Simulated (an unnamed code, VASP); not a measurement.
## Zr3N2: VASP beside the unnamed code

File INCAR:

```
SYSTEM = Zr3N2
ALGO = Fast
EDIFF = 1E-6
ENCUT = 520
GGA = PS
ISIF = 2
ISMEAR = 0
LASPH = .TRUE.
LCHARG = .FALSE.
LREAL = .FALSE.
LWAVE = .FALSE.
NBANDS = 57
NELM = 60
PREC = Accurate
SIGMA = 0.15
```

KPOINTS

```
k-points
0
G
  12 12 12
  0 0 0
```

The input POSCAR:

```
Zr3N2
1.0
    2.7994692366      1.6162743173      5.4533543340
   -2.7994692366      1.6162743173      5.4533543340
    0.0000000000     -3.2325486347      5.4533543340
Zr N
6 4
Direct
    0.4249855957      0.0750144043      0.7500000000
    0.0750144043      0.7500000000      0.4249855957
    0.7500000000      0.4249855957      0.0750144043
    0.2500000000      0.5750144043      0.9249855957
    0.9249855957      0.2500000000      0.5750144043
    0.5750144043      0.9249855957      0.2500000000
    0.3386685654      0.3386685654      0.3386685654
    0.1613314346      0.1613314346      0.1613314346
    0.8386685654      0.8386685654      0.8386685654
    0.6613314346      0.6613314346      0.6613314346
```

Input for the unnamed code:

```yaml
crystal:
  lattice:
    - [2.7994692366, 1.6162743173, 5.453354334]
    - [-2.7994692366, 1.6162743173, 5.453354334]
    - [0.0, -3.2325486347, 5.453354334]
  atoms:
    - { symbol: Zr, position: [0.4249855957, 0.0750144043, 0.75] }
    - { symbol: Zr, position: [0.0750144043, 0.75, 0.4249855957] }
    - { symbol: Zr, position: [0.75, 0.4249855957, 0.0750144043] }
    - { symbol: Zr, position: [0.25, 0.5750144043, 0.9249855957] }
    - { symbol: Zr, position: [0.9249855957, 0.25, 0.5750144043] }
    - { symbol: Zr, position: [0.5750144043, 0.9249855957, 0.25] }
    - { symbol: "N", position: [0.3386685654, 0.3386685654, 0.3386685654] }
    - { symbol: "N", position: [0.1613314346, 0.1613314346, 0.1613314346] }
    - { symbol: "N", position: [0.8386685654, 0.8386685654, 0.8386685654] }
    - { symbol: "N", position: [0.6613314346, 0.6613314346, 0.6613314346] }
basis:
  ecutwfc: 420
kpoints:
  mp_grid: { grid: [12, 12, 12] }
hamiltonian:
  xc: pbesol
scf:
  occupations: { method: gaussian, width: 0.15 }
output:
  forces: true
  stress: true
  eigenvalues: true
```

Change from the starting cell: strain +0.000 along x and y, +0.050 along z, atoms carried along.

Alike in both runs: task single point; functional PBEsol; k mesh 12 × 12 × 12; occupations gaussian, width 0.15 eV; no spin polarisation.

```csv
,VASP,unnamed code
version,VASP 6.6.1,unnamed code
potentials or method,"VASP PAW PBE potentials, release 64 (Zr_sv, N)","scalar-relativistic, plane waves, PAW"
plane-wave cutoff (eV),520,420
valence electrons in the cell,92,92
```

|  | VASP | unnamed code | unnamed code less VASP |
| --- | --- | --- | --- |
| gap on the k mesh at the Fermi level (eV) | none | none | - |
| pressure (GPa) | -9.2 | -9.4 | -0.24 |
| traceless stress, the component that is largest in VASP (GPa) | -7.82 | -7.83 | -0.005 |
| rms of the force components (eV/Å) | 0.104 | 0.106 | +0.0016 |

VASP's potentials were made for PBE, not for PBEsol. Atom by atom the forces differ by 0.003 eV/Å (rms over components). A gap of «none» marks a metal or a gap that the smearing closes. The functional is the same, so the differences come from potentials, cutoffs and numerics.

Cost of the runs:

|  | VASP | unnamed code |
| --- | --- | --- |
| wall time | not given | 33 s |
| run on | 1 core | 2 threads |
| processor | virtual AMD Turin | Arm Neoverse V2 |
| launch command | `mpirun -np 1 vasp_std > vasp.out` | `dft run input.yaml --threads 2 --pin off --max-ram 5120MiB --backend cpu --events-out ev --progress --plain --runs-dir out` |

Each run was timed once on a shared host, so it is rough. A run may also have computed things that aren't shown. The unnamed code was a development build.
